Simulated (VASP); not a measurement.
LiBe4:

```
CELL_PARAMETERS angstrom
2.62067 -3.14282 0.00000
2.62067 3.14282 0.00000
0.00000 0.00000 2.38803
ATOMIC_POSITIONS crystal
Li 0.50000 0.50000 0.50000
Be 0.73274 0.26726 0.50000
Be 0.28356 0.28356 0.00000
Be 0.71644 0.71644 0.00000
Be 0.26726 0.73274 0.50000
```

The cell was generated, and may not be a known phase.

* Program: VASP 6.6.1
* Task: relaxation of cell and atoms
* Functional: PBE
* Potentials or basis: VASP PAW PBE potentials, release 64 (Li_sv, Be)
* Cutoff: 750 eV
* k mesh: 4 × 4 × 7
* Occupations: gaussian, width 0.2 eV
* Spin: no spin polarisation

At the start: pressure 46.4 GPa; volume 7.87 Å³/atom.

**Question.** How do energy, volume and symmetry change on relaxing?

**Answer.** Over 14 steps the energy falls by 1519.4 meV/atom and the volume is 10.87 Å³/atom (+38.1 %); space group Cmmm (No. 65, to 0.1 Å) before and after.

Step by step:
```csv
step,energy change (eV),largest force (eV/Å),pressure (GPa),volume (Å³)
1,0.0000,7.1713,46.37,39.34
2,-6.0691,2.3312,-3.37,53.66
3,-6.2500,2.0662,-5.36,55.83
4,-6.4424,1.6235,-7.79,60.33
5,-6.4664,1.4975,-8.22,61.73
6,-7.0765,0.8719,-2.76,56.66
7,-7.2410,0.8688,3.06,53.39
8,-7.4765,0.8009,3.31,53.57
9,-7.5076,0.7196,3.70,53.58
10,-7.5744,0.2078,-1.30,56.25
11,-7.5747,0.1863,-1.02,56.08
12,-7.5870,0.1409,-0.85,55.62
13,-7.5918,0.1373,-0.62,55.12
14,-7.5970,0.0720,-0.07,54.34
```

Final structure:
```
Li Be
1.0
     3.10427   -3.91441    0.00000
     3.10427    3.91441    0.00000
     0.00000    0.00000    2.23599
Li Be
1 4
Direct
  0.50000 0.50000 0.50000
  0.79636 0.20364 0.50000
  0.16526 0.16526 0.00000
  0.83474 0.83474 0.00000
  0.20364 0.79636 0.50000
```

Caveat: the k points lie up to 0.40 Å⁻¹ apart in the final cell, too coarse for converged energies and pressures of a metal; the volume moved by over 15 % at a fixed basis, so the end points are rough; the relaxation stopped at a loose force limit of 0.08 eV/Å, so its end isn't a converged minimum.

Timing: the PBE cell relaxation behind this (5 atoms in its input) took 3.4 min on one MPI rank of Intel Xeon (Emerald Rapids). The command was `mpirun -np 1 vasp_std > vasp.out`. The host was shared with other jobs, which can slow a run.
